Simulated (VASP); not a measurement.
Set up this calculation in VASP 6.6.1, as the native input.

```
Task                   : single point
Functional             : PBE
Potentials or basis    : VASP PAW PBE potentials, release 64 (Cs_sv, B, N)
Cutoff                 : 600 eV
k mesh                 : 4 × 4 × 2
Occupations            : gaussian, width 0.1 eV
Spin                   : collinear spin, ferromagnetic start
Starting moments       : [0.0, 0.0, 0.0, 1.0, 1.0] μB
Dipole correction      : no
Further INCAR settings : ALGO = Normal; EDIFF = 1e-06; NBANDS = 28
```

The structure of Cs2BN2 lies in POSCAR:

```
Cs2BN2
1.0
    4.4124358600      0.0000000000      0.0000000000
    0.0000000000      4.4124358600      0.0000000000
    0.0000000000      0.0000000000      8.2092864800
Cs B N
2 1 2
Direct
    0.0000000000      0.0000000000      0.7533951000
    0.0000000000      0.0000000000      0.2466049000
    0.5000000000      0.5000000000      0.5000000000
    0.5000000000      0.5000000000      0.3216734300
    0.5000000000      0.5000000000      0.6783265700
```

The cell was generated, and may not be a known phase.

The input as run:

INCAR

```
PREC = Accurate ; ENCUT = 600
EDIFF = 1E-6 ; ISMEAR = 0
SIGMA = 0.1 ; LREAL = False
LASPH = True ; NELM = 200
ALGO = Normal ; ISIF = 2
LWAVE = False ; LCHARG = False
ISPIN = 2 ; MAGMOM = 0 0 0 1 1
LORBIT = 11 ; GGA = PE
NBANDS = 28 ; GGA_COMPAT = False
```

KPOINTS

```
Automatic mesh
0
Gamma
  4 4 2
```

Potentials or basis: VASP PAW PBE potentials, release 64 (Cs_sv, B, N).

The run is started by

```console
$ cat potpaw_PBE.64/Cs_sv/POTCAR potpaw_PBE.64/B/POTCAR potpaw_PBE.64/N/POTCAR > POTCAR
$ mpirun -np 1 vasp_std > vasp.out
```

It gave:

The pressure is -4.6 GPa. The largest force is 4.088 eV/Å. The band gap on the k mesh is zero (filled and empty bands overlap) and the net moment is 1.00 μB per cell. The site moments are Cs +0.01; B -0.07; N +0.36 μB. The valence electrons inside the program's atomic spheres are Cs 6.57; B 1.93; N 3.58.

Caveat: the k points lie up to 0.38 Å⁻¹ apart, too coarse for converged energies and pressures of a metal; spin-orbit coupling is left out, which moves the levels of the heavy elements; forces of over 1 eV/Å act on the atoms, so gaps and moduli don't describe the material at rest.

Run time: 65 s on 1 thread of Intel(R) Xeon(R) 6975P-C (Granite Rapids), with other jobs on the host, peak memory 0.4 GiB.
